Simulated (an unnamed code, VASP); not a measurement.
**One calculation of NaF, two programs**

POSCAR

```
NaF
1.0
    3.8680668539      0.0000000000      0.0000000000
   -1.9340334270      3.3498441590      0.0000000000
    0.0000000000      0.0000000000      4.5514116987
Na F
2 2
Direct
    0.3333333333      0.6666666667      0.2500000000
    0.6666666667      0.3333333333      0.7500000000
    0.6666666667      0.3333333333      0.2500000000
    0.3333333333      0.6666666667      0.7500000000
```

INCAR.step1

```
ALGO = Normal
EDIFF = 1E-5
ENCUT = 520
GGA = PE
ISIF = 2
ISMEAR = 0
KPAR = 2
LASPH = T
LCHARG = F
LREAL = F
LWAVE = T
NBANDS = 22
NELM = 60
PREC = Accurate
SIGMA = 0.01
```

File INCAR.step2:

```
AEXX = 0.35
ALGO = Normal
EDIFF = 1E-7
ENCUT = 520
GGA = PE
HFSCREEN = 0.2078
ISIF = 2
ISMEAR = 0
ISTART = 1
KPAR = 2
LASPH = T
LCHARG = F
LHFCALC = T
LREAL = F
LWAVE = F
NBANDS = 22
NELM = 60
PREC = Accurate
PRECFOCK = Normal
SIGMA = 0.01
```

File KPOINTS:

```
k-points
0
Gamma
  6 6 4
```

Input for the unnamed code:

```yaml
crystal:
  lattice:
    - [3.8680668539, 0.0, 0.0]
    - [-1.934033427, 3.349844159, 0.0]
    - [0.0, 0.0, 4.5514116987]
  atoms:
    - { symbol: Na, position: [0.3333333333, 0.6666666667, 0.25] }
    - { symbol: Na, position: [0.6666666667, 0.3333333333, 0.75] }
    - { symbol: F, position: [0.6666666667, 0.3333333333, 0.25] }
    - { symbol: F, position: [0.3333333333, 0.6666666667, 0.75] }
kpoints:
  mp_grid: { grid: [6, 6, 4] }
hamiltonian:
  xc:
    exchange: pbe
    correlation: pbe
    exx: { coeff: 0.35, omega: 0.2078 }
scf:
  occupations: { method: fixed }
  n_extra_bands: 5
output:
  forces: true
  stress: true
  eigenvalues: true
```

Alike in both runs: task single point; functional PBE-based screened hybrid with a share of 0.35 of exact exchange and HFSCREEN = 0.2078; k mesh 6 × 6 × 4; no spin polarisation.

|  | VASP | unnamed code |
| --- | --- | --- |
| version | VASP 6.6.1 | unnamed code |
| potentials or method | VASP PAW PBE potentials, release 64 (Na_pv, F) | plane waves |
| plane-wave cutoff (eV) | 520 | 420 |
| occupations | gaussian, width 0.01 eV | fixed |
| valence electrons in the cell | 28 | 32 |

|  | VASP | unnamed code | unnamed code less VASP |
| --- | --- | --- | --- |
| gap on the k mesh at the Fermi level (eV) | 8.56 | 8.59 | +0.033 |
| pressure (GPa) | 0.6 | 0.4 | -0.22 |
| traceless stress, the component that is largest in VASP (GPa) | 0.13 | 0.10 | -0.028 |

VASP's potentials were made for PBE, not for PBE-based screened hybrid. VASP's potentials hold 28 valence electrons a cell and the unnamed code's 32, so a difference there can come from the potentials and not from the codes. The unnamed code's warnings: stress exchange threshold loose, stress scf threshold loose.

How long it took:

|  | unnamed code | VASP |
| --- | --- | --- |
| wall time | 7.7 s | not given |
| run on | 4 threads | 2 cores (one MPI rank each) |
| processor | Intel Xeon Platinum 8559C (Emerald Rapids) | Intel Xeon Platinum 8175M (Skylake/Cascade Lake) |
| launch command | `dft run input.yaml --threads 4 --pin off --max-ram 3686MiB --backend cpu --events-out ev --progress --plain --runs-dir out` | `mpirun -np 2 vasp_std > vasp.out` |

Each run was timed once on a host shared with other jobs, which can slow it. A run may also have computed things that aren't shown. The unnamed code was a development build.
